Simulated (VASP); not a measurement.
Write the native input for VASP 6.6.1 that does the following.

| Property | Result |
| --- | --- |
| Task | relaxation of cell and atoms |
| Functional | PBE |
| Potentials or basis | VASP PAW PBE potentials, release 64 (Be, Cd, S) |
| Cutoff | 600 eV |
| k mesh | 3 × 3 × 3 |
| Occupations | gaussian, width 0.2 eV |
| Spin | no spin polarisation |
| Dipole correction | no |
| Further INCAR settings | ALGO = Normal; EDIFF = 1e-07; IBRION = 2; EDIFFG = -0.08; NSW = 36; ISIF = 3 |

The structure of BeCdS4 lies in POSCAR:

```
BeCdS4
1.0
    5.0196061300      0.0000000000      0.0000000000
    0.0000000000      5.0196061300      0.0000000000
    0.0000000000      0.0000000000      5.0196061300
Be Cd S
1 1 4
Direct
    0.0000000000      0.0000000000      0.0000000000
    0.5000000000      0.5000000000      0.5000000000
    0.2235644000      0.2235644000      0.2235644000
    0.7764356000      0.7764356000      0.2235644000
    0.7764356000      0.2235644000      0.7764356000
    0.2235644000      0.7764356000      0.7764356000
```

The cell was generated, and may not be a known phase.

One way to write it, as run:

INCAR

```
SYSTEM = BeCdS4
PREC     = Accurate       ! precision mode
ENCUT    = 600            ! plane-wave cutoff, eV
EDIFF    = 1E-7           ! SCF threshold, eV
ISMEAR   = 0              ! smearing method
SIGMA    = 0.2            ! smearing width, eV
LREAL    = .False.        ! projectors in reciprocal space
LASPH    = .True.         ! aspherical terms in the spheres
NELM     = 120            ! most SCF steps
ALGO     = Normal         ! electronic algorithm
ISIF     = 3              ! what is computed and relaxed
LWAVE    = .False.        ! write WAVECAR
LCHARG   = .False.        ! write CHGCAR
GGA      = PE             ! functional
IBRION   = 2              ! ionic algorithm
NSW      = 36             ! ionic steps
EDIFFG   = -0.08          ! ionic threshold
GGA_COMPAT= .False.      
NELMIN   = 4
```

KPOINTS

```
regular mesh
0
Gamma
  3 3 3
  0 0 0
```

Potentials or basis: VASP PAW PBE potentials, release 64 (Be, Cd, S).

Run with:

```sh
$ cat potpaw_PBE.64/Be/POTCAR potpaw_PBE.64/Cd/POTCAR potpaw_PBE.64/S/POTCAR > POTCAR
$ mpirun -np 1 vasp_std > vasp.out
```

It gave:

```json
{
  "Relaxed volume": "23.24 Å³/atom",
  "Relaxed cell": "a = 5.186 Å, b = 5.186 Å, c = 5.186 Å, α = 90.00°, β = 90.00°, γ = 90.00°",
  "Space group after relaxing (to 0.1 Å)": "P-43m (No. 215)",
  "Energy gained by relaxing": "34.8 meV/atom",
  "Ionic steps": "5",
  "Pressure after relaxing": "-0.1 GPa",
  "Largest force after relaxing": "0.029 eV/Å",
  "Band gap on the k mesh": "zero (bands 19 and 20 overlap by 0.54 eV)"
}
```

Caveat: the k points lie up to 0.40 Å⁻¹ apart in the final cell, too coarse for converged energies and pressures of a metal; semilocal functionals underestimate gaps, and a narrow one can read as zero.

It took 78 s on 1 thread of Intel(R) Xeon(R) Processor (Emerald Rapids), with other jobs on the host, peak memory 0.25 GiB.
